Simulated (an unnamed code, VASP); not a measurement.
**One calculation of MgO, two programs**

```xyz
8
Lattice="4.1607 0.0000 0.0000 0.0000 -4.1607 0.0000 0.0000 0.0000 -4.1607" Properties=species:S:1:pos:R:3 pbc="T T T"
Mg   -0.0735   -4.2343   -4.5767
Mg    2.0804   -2.0804   -4.1607
Mg    2.0804   -4.1607   -2.0804
Mg    0.0000   -2.0804   -2.0804
O     2.0804    0.0000    0.0000
O     0.0000   -2.0804    0.0000
O     0.0000    0.0000   -2.0804
O     2.0804   -2.0804   -2.0804
```

Alike in both runs: task single point; functional LDA; k mesh 6 × 6 × 6; occupations gaussian, width 0.05 eV; no spin polarisation.

|  | VASP | unnamed code |
| --- | --- | --- |
| version | VASP 6.6.1 | unnamed code |
| potentials or method | VASP PAW LDA potentials, release 64 (Mg, O), cutoff 520 eV | scalar-relativistic, plane waves, PAW |
| valence electrons in the cell | 32 | 64 |

```tsv
	VASP	unnamed code	unnamed code less VASP
gap on the k mesh at the Fermi level (eV)	4.97	4.97	+0.002
least direct gap on the mesh (eV)	4.97	4.97	+0.002
pressure (GPa)	5.7	7.1	+1.39
traceless stress, the component that is largest in VASP (GPa)	13.03	12.31	-0.727
rms of the force components (eV/Å)	2.011	1.914	-0.0969
```

LDA's correlation is that of Perdew and Zunger in VASP and of Perdew and Wang (1992) in the unnamed code. Atom by atom the forces differ by 0.099 eV/Å (rms over components). VASP's potentials hold 32 valence electrons a cell and the unnamed code's 64, so a difference there can come from the potentials and not from the codes.

Cost of the runs:

- unnamed code: 17 s of wall time on 2 threads of an Arm Neoverse N1, started by `dft run input.yaml --threads 2 --pin off --max-ram 4096MiB --backend cpu --events-out ev --progress --plain --runs-dir out`.

Each run was timed once on a shared host, so it is rough. A time includes anything else that the run computed. The unnamed code was a development build. These times show the scale of the cost.
